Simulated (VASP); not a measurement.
A run of VASP 6.6.1:

POSCAR

```
ZrC
1.0
    0.0000000000      2.3806627081      2.3806627081
    2.3806627081      0.0000000000      2.3806627081
    2.3806627081      2.3806627081      0.0000000000
Zr C
1 1
Direct
    0.5000000000      0.5000000000      0.5000000000
    0.0000000000      0.0000000000      0.0000000000
```

File INCAR.step1:

```
PREC = Accurate ; ENCUT = 660
ISMEAR = -1 ; SIGMA = 0.05
LREAL = False ; LASPH = True
NELM = 120 ; NBANDS = 15
GGA = PE ; ALGO = Normal
EDIFF = 1E-5 ; LWAVE = True
LCHARG = False ; GGA_COMPAT = False
```

Contents of INCAR.step2:

```
PREC = Accurate ; ENCUT = 660
EDIFF = 1E-6 ; ISMEAR = -1
SIGMA = 0.05 ; LREAL = False
LASPH = True ; NELM = 120
ALGO = Normal ; ISIF = 2
LWAVE = False ; LCHARG = False
METAGGA = R2SCAN ; LMIXTAU = True
NBANDS = 15 ; ISTART = 1
GGA_COMPAT = False
```

KPOINTS

```
regular mesh
0
Gamma
  10 10 10
```

Potentials or basis: VASP PAW PBE potentials, release 64 (Zr_sv, C).

Command:

```bash
$ cat potpaw_PBE.64/Zr_sv/POTCAR potpaw_PBE.64/C/POTCAR > POTCAR
$ cp INCAR.step1 INCAR
$ mpirun -np 1 vasp_std > vasp.out
$ cp INCAR.step2 INCAR
$ mpirun -np 1 vasp_std > vasp.out
```

Hardware: 1 thread of Intel Xeon 8259CL, on a shared host.

**Question.** Estimate the wall time of this run.

**Answer.** Wall time 2.7 min on 1 thread of Intel Xeon 8259CL, with other jobs on the host, peak memory 0.18 GiB. Counts: k points 47.
